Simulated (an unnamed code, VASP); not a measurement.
One calculation of RbBiAs, two programs

The input INCAR:

```
  PREC = Accurate
  ENCUT = 600
  EDIFF = 1E-7
  ISMEAR = 0
  SIGMA = 0.1
  LREAL = False
  LASPH = True
  NELM = 100
  ALGO = Normal
  ISIF = 3
  LWAVE = False
  LCHARG = False
  GGA = PE
  IBRION = 2
  NSW = 90
  EDIFFG = -0.04
```

File KPOINTS:

```
Automatic mesh
0
Gamma
  4 4 2
```

POSCAR

```
RbBiAs
1.0
    4.5952314724      0.0000000000      0.0000000000
    0.0000000000      4.5952314724      0.0000000000
    0.0000000000      0.0000000000      7.9279629668
Rb Bi As
2 2 2
Direct
    0.5000000000      0.0000000000      0.2305000000
    0.0000000000      0.5000000000      0.7695000000
    0.5000000000      0.0000000000      0.6480000000
    0.0000000000      0.5000000000      0.3520000000
    0.0000000000      0.0000000000      0.0000000000
    0.5000000000      0.5000000000      0.0000000000
```

Input for the unnamed code:

```yaml
crystal:
  lattice:
    - [4.5952314724, 0.0, 0.0]
    - [0.0, 4.5952314724, 0.0]
    - [0.0, 0.0, 7.9279629668]
  atoms:
    - { symbol: Rb, position: [0.5, 0.0, 0.2305] }
    - { symbol: Rb, position: [0.0, 0.5, 0.7695] }
    - { symbol: Bi, position: [0.5, 0.0, 0.648] }
    - { symbol: Bi, position: [0.0, 0.5, 0.352] }
    - { symbol: As, position: [0.0, 0.0, 0.0] }
    - { symbol: As, position: [0.5, 0.5, 0.0] }
basis:
  ecutwfc: 420
kpoints:
  mp_grid: { grid: [4, 4, 2] }
hamiltonian:
  xc: pbe
scf:
  occupations: { method: gaussian, width: 0.1 }
  lower_state_search: "off"
output:
  forces: true
  stress: true
  eigenvalues: true
relax:
  adjacent_minimum: "off"
  f_tol: 0.04
  max_steps: 70
  cell: { stress_tol: 0.4 }
```

Alike in both runs: task relaxation of cell and atoms; functional PBE; k mesh 4 × 4 × 2; occupations gaussian, width 0.1 eV; no spin polarisation.

|  | VASP | unnamed code |
| --- | --- | --- |
| version | VASP 6.6.1 | unnamed code |
| potentials or method | VASP PAW PBE potentials, release 64 (Rb_sv, Bi_d, As), cutoff 600 eV | scalar-relativistic, plane waves, PAW |
| valence electrons in the cell | 58 | 78 |

The unnamed code gave:

- gap on the k mesh at the Fermi level, each at its own relaxed structure (eV): none
- relaxed volume (Å³/atom): 39.60
- relaxed length of the cell vector where the two differ most in proportion (Å): 8.016

Question: Estimate VASP's values.

Answer: gap on the k mesh at the Fermi level, each at its own relaxed structure (eV): none; relaxed volume (Å³/atom): 39.56; relaxed length of the cell vector where the two differ most in proportion (Å): 7.896.

A gap of «none» marks a metal or a gap that the smearing closes. VASP's potentials hold 58 valence electrons a cell and the unnamed code's 78, so a difference there can come from the potentials and not from the codes.

The k mesh is coarse, so the values compare programs but aren't converged. Neither program's run includes spin-orbit coupling. Noted on VASP's run: the volume moved by over 15 %.

Run times:

- unnamed code: 243 s of wall time on 1 thread of an Intel Xeon at 2.5 GHz (Skylake/Cascade Lake), started by `dft run input.yaml --threads 1 --pin off --max-ram 2560MiB --backend cpu --events-out ev --progress --plain --runs-dir out`.

Each time is that of a single run on a host shared with other jobs, which can slow it. The unnamed code's time covers its whole relaxation, of 15 steps. The unnamed code was a development build. These times show the scale of the cost.
